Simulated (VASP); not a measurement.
# PW (CsCl type): single point with PBE

PW (CsCl type):

```
W P
1.0
     3.01385    0.00000    0.00000
     0.00000    3.01385    0.00000
     0.00000    0.00000    3.01385
W P
1 1
Direct
  0.00000 0.00000 0.00000
  0.50000 0.50000 0.50000
```

| Quantity | Value |
| --- | --- |
| Program | VASP 6.6.1 |
| Task | single point |
| Functional | PBE |
| Potentials or basis | VASP PAW PBE potentials, release 64 (W_sv, P) |
| Cutoff | 400 eV |
| k mesh | 13 × 13 × 13 |
| Occupations | fermi-dirac, width 0.1 eV |
| Spin | no spin polarisation |
| Dipole correction | no |
| k mesh for the DOS | 20 × 20 × 20 |
| Occupations for the DOS | tetrahedron |
| Further INCAR settings | ALGO = Normal; EDIFF = 1e-06; NBANDS = 16 |

The valence electrons inside the program's atomic spheres are W 12.07; P 2.46.

Levels at points of the mesh, in eV from the Fermi level:
| k point | band 5 | band 6 | band 7 | band 8 | band 9 | band 10 | band 11 | band 12 | band 13 | band 14 |
| --- | --- | --- | --- | --- | --- | --- | --- | --- | --- | --- |
| (0.00, 0.00, 0.00) | -14.94 | -4.19 | -4.19 | -0.03 | -0.03 | -0.03 | 1.55 | 1.55 | 1.55 | 5.85 |
| (0.50, 0.00, 0.00) | -11.70 | -9.18 | -3.01 | -3.01 | -2.88 | 2.17 | 3.60 | 4.80 | 7.17 | 7.17 |
| (0.50, 0.50, 0.00) | -11.57 | -5.27 | -5.27 | -4.13 | -0.80 | -0.80 | 1.92 | 2.76 | 3.97 | 5.50 |
| (0.50, 0.50, 0.50) | -8.14 | -7.44 | -7.44 | -7.44 | 2.89 | 2.89 | 2.89 | 4.15 | 4.15 | 7.65 |

Wall time 46 s on 1 thread of Intel Xeon 8481C, on a shared host, peak memory 0.19 GiB.

Caveat: spin-orbit coupling is left out, which moves the levels of the heavy elements; an odd number of electrons without spin polarisation forces a metal; a magnetic or distorted state may lie lower.
